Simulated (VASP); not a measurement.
# Fe (Im-3m) in VASP: further runs

The runs below take Fe through single point, relaxation of cell and atoms, with revPBE.

Program: VASP 6.6.1. These are calculated values, not measurements. Logs are shortened: lines on timing, memory, paths and dates and some standing lists are left out, and cuts for length are marked.

**1. The cell of the first run**

The structure is cubic, space group Im-3m (No. 229). Conventional cell: a = 2.853 Å, b = 2.853 Å, c = 2.853 Å, α = 90.00°, β = 90.00°, γ = 90.00°. Within 3.3 Å of Fe (site symmetry m-3m) lie 14 Fe at 2.47 to 2.85 Å.

**2. Single point, revPBE, collinear spin, ferromagnetic start**

File INCAR:

```
SYSTEM = Fe
PREC = Accurate ; ENCUT = 520
EDIFF = 1E-6 ; ISMEAR = -1
SIGMA = 0.05 ; LREAL = .FALSE.
LASPH = .TRUE. ; NELM = 150
ALGO = Normal ; ISIF = 2
LWAVE = .FALSE. ; LCHARG = .TRUE.
ISPIN = 2 ; MAGMOM = 2.5
LORBIT = 11 ; LMAXMIX = 4
GGA = RE ; LELF = .TRUE.
LVHAR = .TRUE. ; NBANDS = 14
```

File KPOINTS:

```
regular mesh
0
G
  15 15 15
  0 0 0
```

File POSCAR:

```
Fe
1.0
   -1.4263849747      1.4263849747      1.4263849747
    1.4263849747     -1.4263849747      1.4263849747
    1.4263849747      1.4263849747     -1.4263849747
Fe
1
Direct
    0.0000000000      0.0000000000      0.0000000000
```

Potentials or basis: VASP PAW PBE potentials, release 64 (Fe).

Started as:

```
$ cat potpaw_PBE.64/Fe/POTCAR > POTCAR
$ mpirun -np 1 vasp_std > vasp.out
```

OUTCAR:

```text
SYSTEM = Fe
   PREC = Accurate
   ENCUT = 520
   EDIFF = 1E-6
   ISMEAR = -1
   LREAL = .FALSE.
   LASPH = .TRUE.
   NELM = 150
   ISIF = 2
   ISPIN = 2
   LORBIT = 11
   GGA = RE

 ion  position               nearest neighbor table
   1  0.000  0.000  0.000-

  LATTYP: Found a body centered cubic cell.
 ALAT       =     2.8527699494

  Lattice vectors:

 A1 = (  -1.4263849747,   1.4263849747,   1.4263849747)
 A2 = (   1.4263849747,  -1.4263849747,   1.4263849747)
 A3 = (   1.4263849747,   1.4263849747,  -1.4263849747)

Analysis of symmetry for initial positions (statically):
=====================================================================
 Subroutine PRICEL returns:
 Original cell was already a primitive cell.

 Routine SETGRP: Setting up the symmetry group for a
 body centered cubic supercell.

 Subroutine GETGRP returns: Found 48 space group operations
 (whereof 48 operations were pure point group operations)
 out of a pool of 48 trial point group operations.

The static configuration has the point symmetry O_h .

Analysis of symmetry for dynamics (positions and initial velocities):
=====================================================================
 Subroutine PRICEL returns:
 Original cell was already a primitive cell.

 Routine SETGRP: Setting up the symmetry group for a
 body centered cubic supercell.

 Subroutine GETGRP returns: Found 48 space group operations
 (whereof 48 operations were pure point group operations)
 out of a pool of 48 trial point group operations.

The dynamic configuration has the point symmetry O_h .

Analysis of structural, dynamic, and magnetic symmetry:
=====================================================================
 Subroutine PRICEL returns:
 Original cell was already a primitive cell.

 Routine SETGRP: Setting up the symmetry group for a
 body centered cubic supercell.

 Subroutine GETGRP returns: Found 48 space group operations
 (whereof 48 operations were pure point group operations)
 out of a pool of 48 trial point group operations.

The overall configuration has the point symmetry O_h .

 Subroutine INISYM returns: Found 48 space group operations
 (whereof 48 operations are pure point group operations),
 and found     1 'primitive' translations

----------------------------------------------------------------------------------------

                                     Primitive cell

  volume of cell :      11.6083

  direct lattice vectors                    reciprocal lattice vectors
    -1.426384975  1.426384975  1.426384975     0.000000000  0.350536502  0.350536502
     1.426384975 -1.426384975  1.426384975     0.350536502  0.000000000  0.350536502
     1.426384975  1.426384975 -1.426384975     0.350536502  0.350536502  0.000000000

  length of vectors
     2.470571247  2.470571247  2.470571247     0.495733476  0.495733476  0.495733476

  position of ions in fractional coordinates (direct lattice)
     0.000000000  0.000000000  0.000000000

  ion indices of the primitive-cell ions
   primitive index   ion index
                 1           1

----------------------------------------------------------------------------------------

 KPOINTS: regular mesh

Automatic generation of k-mesh.
 Grid dimensions read from file:
 generate k-points for:   15   15   15

 Generating k-lattice:

  Cartesian coordinates                     Fractional coordinates (reciprocal lattice)
     0.000000000  0.023369100  0.023369100     0.066666667  0.000000000  0.000000000
     0.023369100  0.000000000  0.023369100     0.000000000  0.066666667  0.000000000
     0.023369100  0.023369100  0.000000000     0.000000000  0.000000000  0.066666667

  Length of vectors
     0.033048898  0.033048898  0.033048898

  Shift w.r.t. Gamma in fractional coordinates (k-lattice)
     0.000000000  0.000000000  0.000000000

 Subroutine IBZKPT returns following result:
 ===========================================

 Found    120 irreducible k-points:

 Following reciprocal coordinates:
            Coordinates               Weight
  0.000000  0.000000  0.000000      1.000000
  0.066667  0.000000  0.000000     12.000000
  0.133333  0.000000  0.000000     12.000000
  0.200000  0.000000  0.000000     12.000000
  0.266667  0.000000  0.000000     12.000000
  0.333333  0.000000  0.000000     12.000000
[... 16 lines left out ...]
  0.333333  0.200000  0.000000     48.000000
  0.400000  0.200000  0.000000     24.000000
 [... further k-points ...]
   k-points           NKPTS =    120   k-points in BZ     NKDIM =    120   number of bands    NBANDS=     14
   number of dos      NEDOS =    301   number of ions     NIONS =      1
   total plane-waves  NPLWV =   5832
   dimension x,y,z NGX =    18 NGY =   18 NGZ =   18
   dimension x,y,z NGXF=    36 NGYF=   36 NGZF=   36
   ions per type =               1
   NGX,Y,Z   is equivalent  to a cutoff of  12.11, 12.11, 12.11 a.u.
   NGXF,Y,Z  is equivalent  to a cutoff of  24.22, 24.22, 24.22 a.u.
 SYSTEM =  Fe
   PREC   = accura    normal or accurate (medium, high low for compatibility)
   ISTART =      0    job   : 0-new  1-cont  2-samecut
   ICHARG =      2    charge: 1-file 2-atom 10-const
   ISPIN  =      2    spin polarized calculation?
   LNONCOLLINEAR =      F non collinear calculations
   LSORBIT =      F    spin-orbit coupling
   LASPH  =      T    aspherical Exc in radial PAW
   ENCUT  =  520.0 eV  38.22 Ry    6.18 a.u.   4.59  4.59  4.59*2*pi/ulx,y,z
   NELM   =    150;   NELMIN=  2; NELMDL= -5     # of ELM steps
   EDIFF  = 0.1E-05   stopping-criterion for ELM
   LREAL  =      F    real-space projection
   EDIFFG = 0.1E-04   stopping-criterion for IOM
   NSW    =      0    number of steps for IOM
   IBRION =     -1    ionic relax: 0-MD 1-quasi-New 2-CG
   NFREE  =      0    steps in history (QN), initial steepest desc. (CG)
   ISIF   =      2    stress and relaxation
   ISYM   =      2    0-nonsym 1-usesym 2-fastsym
   POTIM  = 0.5000    time-step for ionic-motion
   TEBEG  =    0.0;   TEEND  =   0.0 temperature during run
   PSTRESS=    0.0 pullay stress
   NELECT =       8.0000    total number of electrons
   NUPDOWN=      -1.0000    fix difference up-down
   EMIN   =  10.00;   EMAX   =-10.00  energy-range for DOS
   EFERMI =   0.00;   METHOD = LEGACY
   ISMEAR =    -1;   SIGMA  =   0.05  broadening in eV -4-tet -1-fermi 0-gaus
   EFERMI_NEDOS =   21; number of points for ismear=-14 and -15
   IALGO  =     38    algorithm
   IMIX   =      4    mixing-type and parameters
     AMIX     =   0.40;   BMIX     =  1.00
     AMIX_MAG =   1.60;   BMIX_MAG =  1.00
  volume/ion in A,a.u.               =      11.61        78.34
  Fermi-wavevector in a.u.,A,eV,Ry     =   1.446044  2.732626 28.450357  2.091042
  Thomas-Fermi vector in A             =   2.564157
   LORBIT       =     11    0 simple, 1 ext, 2 COOP (PROOUT), +10 PAW based schemes
   GGA     = RE    functional components
   LHFCALC =     F    Hartree Fock is set to
   AEXX    =    0.0000 exact exchange contribution
   IVDW    =     0    specifies the selected vdW correction
   LEPSILON=     F    determine dielectric tensor
   LRPA    =     F    only Hartree local field effects (RPA)
 spin polarized calculation
  energy-cutoff  :      520.00
  volume of cell :       11.61
 maximum number of plane-waves:       324
   NGX =  9   NGY =  9   NGZ =  9

 number of electron       8.0000004 magnetization       2.2312007

 Free energy of the ion-electron system (eV)
  ---------------------------------------------------
  ext. energy  EPLUGINS =         0.00000000
  ---------------------------------------------------
  free energy    TOTEN  =        -7.86380276 eV

  energy without entropy =       -7.85566633  energy(sigma->0) =       -7.85973454

 E-fermi :   5.6768     XC(G=0): -12.9280

 val. band max:        5.6703289967   @ k =  -0.4667   0.4667   0.4667
 cond. band min:       5.6814915457   @ k =  -0.4667  -0.4667   0.4000
 fundamental gap:      0.0111625491
 Fermi energy:         5.6768145677

 spin component 1

 k-point     1 :       0.0000    0.0000    0.0000
  band No.  band energies     occupation
      1      -2.5820      1.00000
      2       3.4145      1.00000
      3       3.4145      1.00000
      4       3.4145      1.00000
      5       4.5749      1.00000
      6       4.5749      1.00000
      7      30.5100      0.00000
      8      30.5100      0.00000
      9      30.5100      0.00000
     10      35.4607      0.00000
     11      35.4607      0.00000
     12      37.6693      0.00000
     13      37.6693      0.00000
     14      37.6693      0.00000
[... 375 lines left out ...]
 k-point    24 :       0.4000    0.2000    0.0000
  band No.  band energies     occupation
      1       1.5774      1.00000
      2       2.4610      1.00000
      3       3.4303      1.00000
      4       4.6372      1.00000
      5       5.1204      0.99999
      6       9.4812      0.00000
      7      13.0708      0.00000
      8      18.2479      0.00000
      9      24.6706      0.00000
     10      31.6199      0.00000
     11      36.2404      0.00000
     12      39.2605      0.00000
     13      43.1501      0.00000
     14      49.2005      0.00000

 [... further k-points ...]

 spin component 2

 k-point     1 :       0.0000    0.0000    0.0000
  band No.  band energies     occupation
      1      -2.4653      1.00000
      2       5.4055      0.99562
      3       5.4057      0.99561
      4       5.4057      0.99560
      5       7.4271      0.00000
      6       7.4273      0.00000
      7      30.1704      0.00000
      8      30.1704      0.00000
      9      30.1704      0.00000
     10      35.5788      0.00000
     11      35.5788      0.00000
     12      38.2832      0.00000
     13      38.2832      0.00000
     14      38.2832      0.00000
[... 375 lines left out ...]
 k-point    24 :       0.4000    0.2000    0.0000
  band No.  band energies     occupation
      1       2.9925      1.00000
      2       4.1765      1.00000
      3       4.8482      1.00000
      4       7.2428      0.00000
      5       7.7132      0.00000
      6      10.7147      0.00000
      7      14.3100      0.00000
      8      18.8770      0.00000
      9      25.1087      0.00000
     10      31.8078      0.00000
     11      36.2715      0.00000
     12      39.7250      0.00000
     13      43.9951      0.00000
     14      49.0766      0.00000

 [... further k-points ...]
[... 5 lines left out ...]
  --------------------------------------------------------------------------------------
  -------------------------------------------------------------------------------------
  Total        0.0109108      0.0109108      0.0109108      0.0000000      0.0000000      0.0000000
  in kB        1.5059044      1.5059044      1.5059044      0.0000000      0.0000000      0.0000000
  external PRESSURE =       1.5059044 kB  Pullay stress =       0.0000000 kB

 VOLUME and BASIS-vectors are now :
 -----------------------------------------------------------------------------
  energy-cutoff  :      520.00
  volume of cell :       11.61
      direct lattice vectors                 reciprocal lattice vectors
    -1.426384975  1.426384975  1.426384975     0.000000000  0.350536502  0.350536502
     1.426384975 -1.426384975  1.426384975     0.350536502  0.000000000  0.350536502
     1.426384975  1.426384975 -1.426384975     0.350536502  0.350536502  0.000000000

 POSITION                                       TOTAL-FORCE (eV/Angst)
 -----------------------------------------------------------------------------------
      0.00000      0.00000      0.00000        -0.000000      0.000000     -0.000000
 -----------------------------------------------------------------------------------
    total drift:                                0.000000      0.000000      0.000000

  FREE ENERGIE OF THE ION-ELECTRON SYSTEM (eV)
  ---------------------------------------------------
  free  energy   TOTEN  =        -7.8638027580 eV

  energy  without entropy=       -7.8556663263  energy(sigma->0) =       -7.85973454

 total charge

# of ion       s       p       d       tot
------------------------------------------
    1        0.477   0.522   6.221   7.220

 magnetization (x)

# of ion       s       p       d       tot
------------------------------------------
    1       -0.015  -0.062   2.313   2.236
```

It took 28 s on 1 thread of Intel Xeon Platinum 8259CL at 2.50GHz (Skylake/Cascade Lake), shared host; peak memory 0.15 GiB.

Results:

| Item | Value |
| --- | --- |
| Free energy | -7.8638 eV |
| Pressure | 0.2 GPa |
| Net moment | 2.23 μB per cell |
| Site moments | Fe +2.24 μB |
| Valence electrons inside the program's atomic spheres | Fe 7.22 |

Caveat: the PAW data sets were made with another functional, which shifts forces and pressure a little.

**3. Relaxation of cell and atoms, revPBE, collinear spin, ferromagnetic start**

This run uses another cell than the first one, of 11.78 Å³/atom, 1.015 times its volume.

File INCAR:

```
ALGO = Normal
EDIFF = 1E-6
EDIFFG = -0.01
ENCUT = 600
GGA = RE
IBRION = 2
ISIF = 3
ISMEAR = -1
ISPIN = 2
LASPH = True
LCHARG = False
LMAXMIX = 4
LORBIT = 11
LREAL = False
LWAVE = False
MAGMOM = 2.5
NELM = 150
NSW = 80
PREC = Accurate
SIGMA = 0.05
```

File KPOINTS:

```
k-points
0
Gamma
  15 15 15
```

File POSCAR:

```
Fe
1.0
   -1.4332500000      1.4332500000      1.4332500000
    1.4332500000     -1.4332500000      1.4332500000
    1.4332500000      1.4332500000     -1.4332500000
Fe
1
Direct
    0.0000000000      0.0000000000      0.0000000000
```

Potentials or basis: VASP PAW PBE potentials, release 64 (Fe).

Started as:

```
$ cat potpaw_PBE.64/Fe/POTCAR > POTCAR
$ mpirun -np 1 vasp_std > vasp.out
```

Run time: 47 s. Hardware: 1 thread of Intel Xeon Platinum 8259CL at 2.50GHz (Skylake/Cascade Lake), shared host; peak memory 0.16 GiB.

It converged, with:

* Free energy: -7.8634 eV
* Relaxed volume: 11.60 Å³/atom
* Relaxed cell: a = 2.470 Å, b = 2.470 Å, c = 2.470 Å, α = 109.47°, β = 109.47°, γ = 109.47°
* Space group after relaxing (to 0.05 Å): Im-3m (No. 229)
* Energy gained by relaxing: 1.4 meV/atom
* Ionic steps: 3
* Pressure after relaxing: 0.1 GPa
* Net moment: 2.23 μB per cell
* Site moments: Fe +2.23 μB
* Valence electrons inside the program's atomic spheres: Fe 7.22

Step by step:
```tsv
step	energy change (eV)	largest force (eV/Å)	pressure (GPa)	volume (Å³)
1	0.0000	0.0000	-2.49	11.78
2	-0.0005	0.0000	2.23	11.47
3	-0.0014	0.0000	0.06	11.60
```

Final structure:
```xyz
1
Lattice="-1.4261 1.4261 1.4261 1.4261 -1.4261 1.4261 1.4261 1.4261 -1.4261" Properties=species:S:1:pos:R:3 pbc="T T T"
Fe    0.0000    0.0000    0.0000
```

Levels at points of the mesh, in eV from the Fermi level:
Spin up:
| k point | band 3 | band 4 | band 5 | band 6 | band 7 | band 8 |
| --- | --- | --- | --- | --- | --- | --- |
| (0.00, 0.00, 0.00) | -2.26 | -2.26 | -1.10 | -1.10 | 24.84 | 24.84 |
Spin down:
| k point | band 1 | band 2 | band 3 | band 4 | band 5 | band 6 | band 7 | band 8 |
| --- | --- | --- | --- | --- | --- | --- | --- | --- |
| (0.00, 0.00, 0.00) | -8.15 | -0.27 | -0.27 | -0.27 | 1.75 | 1.75 | 24.50 | 24.50 |

Caveat: the PAW data sets were made with another functional, which shifts forces and pressure a little.

**4. Single point, revPBE**

This run uses another cell than the first one, of 10.70 Å³/atom, 0.922 times its volume.

File INCAR:

```
ALGO = Normal
EDIFF = 1E-6
ENCUT = 520
GGA = RE
ISIF = 2
ISMEAR = -1
LASPH = T
LCHARG = F
LREAL = F
LWAVE = F
NBANDS = 10
NELM = 80
PREC = Accurate
SIGMA = 0.1
```

KPOINTS is that of step 3.

File POSCAR:

```
Fe
1.0
   -1.3881999477      1.3881999477      1.3881999477
    1.3881999477     -1.3881999477      1.3881999477
    1.3881999477      1.3881999477     -1.3881999477
Fe
1
Direct
    0.0000000000      0.0000000000      0.0000000000
```

Started as:

```
$ cat potpaw_PBE.64/Fe/POTCAR > POTCAR
$ mpirun -np 1 vasp_std > vasp.out
```

Wall time 9 s (1 thread of AMD EPYC 7R13 (Zen 3), shared host); peak memory 0.1 GiB.

Results (log left out):

- Free energy: -7.3855 eV
- Pressure: -0.5 GPa
- Band gap on the k mesh: zero (band 4 reaches 7.53 eV, above the bottom of band 5 at 5.71 eV)

Levels at points of the mesh, in eV from the Fermi level:
```csv
k point,band 1,band 2,band 3,band 4,band 5,band 6,band 7,band 8
"(0.00, 0.00, 0.00)",-8.77,-1.73,-1.73,-1.73,-0.04,-0.04,25.42,25.42
```

Caveat: the PAW data sets were made with another functional, which shifts forces and pressure a little; the run has no spin polarisation.

**5. Summary**

```csv
task,spin,cell,cutoff (eV),smearing,gap on the mesh (eV),pressure (GPa),moment (μB)
single point,"collinear, ferromagnetic start","a = 2.471 Å, angles 109.5°, 1 atom",520,fermi-dirac 0.05 eV,none,0.2,2.23
relaxation of cell and atoms,"collinear, ferromagnetic start","relaxed from a = 2.482 Å, angles 109.5°, 1 atom",600,fermi-dirac 0.05 eV,none,0.1,2.23
single point,off,"a = 2.404 Å, angles 109.5°, 1 atom",520,fermi-dirac 0.1 eV,none,-0.5,-
```

Alike in all rows: level revPBE; potentials or basis VASP PAW PBE potentials, release 64 (Fe); k mesh 15 × 15 × 15.

Caveats: the PAW data sets were made with another functional, which shifts forces and pressure a little.

Absolute energies hang on the potentials; compare differences alone.
